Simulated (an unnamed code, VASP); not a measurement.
**ZnO: VASP beside the unnamed code**

INCAR

```
PREC     = Accurate       # precision mode
ENCUT    = 600            # plane-wave cutoff, eV
EDIFF    = 1E-6           # SCF threshold, eV
ISMEAR   = 0              # smearing method
SIGMA    = 0.01           # smearing width, eV
LREAL    = F              # projectors in reciprocal space
LASPH    = T              # aspherical terms in the spheres
NELM     = 120            # most SCF steps
ALGO     = Normal         # electronic algorithm
ISIF     = 2              # what is computed and relaxed
LWAVE    = F              # write WAVECAR
LCHARG   = F              # write CHGCAR
GGA      = PE             # functional
NBANDS   = 26             # bands
GGA_COMPAT= F
```

The input KPOINTS:

```
regular mesh
0
Gamma
  5 5 3
```

The input POSCAR:

```
ZnO
1.0
    3.2493080000      0.0000000000      0.0000000000
   -1.6246540000      2.8139832700      0.0000000000
    0.0000000000      0.0000000000      5.2057090000
Zn O
2 2
Direct
    0.3333333333      0.6666666667      0.5000000000
    0.6666666667      0.3333333333      0.0000000000
    0.6666666667      0.3333333333      0.4090100000
    0.3333333333      0.6666666667      0.8790100000
```

Input for the unnamed code:

```yaml
crystal:
  lattice:
    - [3.249308, 0.0, 0.0]
    - [-1.624654, 2.81398327, 0.0]
    - [0.0, 0.0, 5.205709]
  atoms:
    - { symbol: Zn, position: [0.3333333333333333, 0.6666666666666666, 0.5] }
    - { symbol: Zn, position: [0.6666666666666666, 0.3333333333333333, 0.0] }
    - { symbol: O, position: [0.6666666666666666, 0.3333333333333333, 0.40901] }
    - { symbol: O, position: [0.3333333333333333, 0.6666666666666666, 0.87901] }
basis:
  ecutwfc: 421.77648681281397
kpoints:
  mp_grid:
    grid: [5, 5, 3]
    shift: [0.0, 0.0, 0.0]
hamiltonian:
  xc: pbe
scf:
  max_iter: 90
  occupations:
    method: fixed
output:
  forces: true
```

Alike in both runs: task single point; functional PBE; k mesh 5 × 5 × 3; no spin polarisation.

|  | VASP | unnamed code |
| --- | --- | --- |
| version | VASP 6.6.1 | unnamed code |
| potentials or method | VASP PAW PBE potentials, release 64 (Zn, O), cutoff 600 eV | plane waves, PAW |
| occupations | gaussian, width 0.01 eV | fixed |
| valence electrons in the cell | 36 | 36 |

```tsv
	VASP	unnamed code	unnamed code less VASP
rms of the force components (eV/Å)	0.462	0.451	-0.0116
```

Atom by atom the forces differ by 0.014 eV/Å (rms over components).

The k mesh is coarse, so the values compare programs but aren't converged.
